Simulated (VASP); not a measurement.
The system is HfH3Cl.

```
CELL_PARAMETERS angstrom
3.87048 0.00000 0.00000
0.00000 3.87048 0.00000
0.00000 0.00000 3.87048
ATOMIC_POSITIONS crystal
Hf 0.50000 0.50000 0.50000
H 0.50000 0.00000 0.00000
H 0.00000 0.50000 0.00000
H 0.00000 0.00000 0.50000
Cl 0.00000 0.00000 0.00000
```

The cell was generated, and may not be a known phase.

- Program: VASP 6.6.1
- Task: relaxation of cell and atoms
- Functional: PBE
- Potentials or basis: VASP PAW PBE potentials, release 64 (Hf_pv, H, Cl)
- Cutoff: 500 eV
- k mesh: 3 × 3 × 3
- Occupations: gaussian, width 0.15 eV
- Spin: no spin polarisation

At the start: pressure -4.0 GPa; volume 11.60 Å³/atom.

Problem. Where does the relaxation end?

Solution. Over 3 steps the energy falls by 14.7 meV/atom and the volume is 10.57 Å³/atom (-8.9 %); space group Pm-3m (No. 221, to 0.1 Å) before and after.

The path:
```csv
step,energy change (eV),largest force (eV/Å),pressure (GPa),volume (Å³)
1,0.0000,0.0000,-3.99,57.98
2,-0.0488,0.0000,-2.51,55.59
3,-0.0736,0.0000,-0.30,52.85
```

Final structure:
```cif
data_structure
_symmetry_space_group_name_H-M 'P 1'
_symmetry_Int_Tables_number 1
_cell_length_a 3.7527
_cell_length_b 3.7527
_cell_length_c 3.7527
_cell_angle_alpha 90.000
_cell_angle_beta 90.000
_cell_angle_gamma 90.000
_cell_volume 52.85
loop_
_atom_site_label
_atom_site_type_symbol
_atom_site_fract_x
_atom_site_fract_y
_atom_site_fract_z
_atom_site_occupancy
Hf1 Hf 0.50000 0.50000 0.50000 1
H1 H 0.50000 0.00000 0.00000 1
H2 H 0.00000 0.50000 0.00000 1
H3 H 0.00000 0.00000 0.50000 1
Cl1 Cl 0.00000 0.00000 0.00000 1
```

Caveat: the k points lie up to 0.56 Å⁻¹ apart in the final cell.

The PBE cell relaxation behind this (5 atoms in its input) took 26 s (wall time) on one MPI rank of Intel Xeon 8481C. Launch command: `mpirun -np 1 vasp_std > vasp.out`. The host was shared with other jobs, which can slow a run.
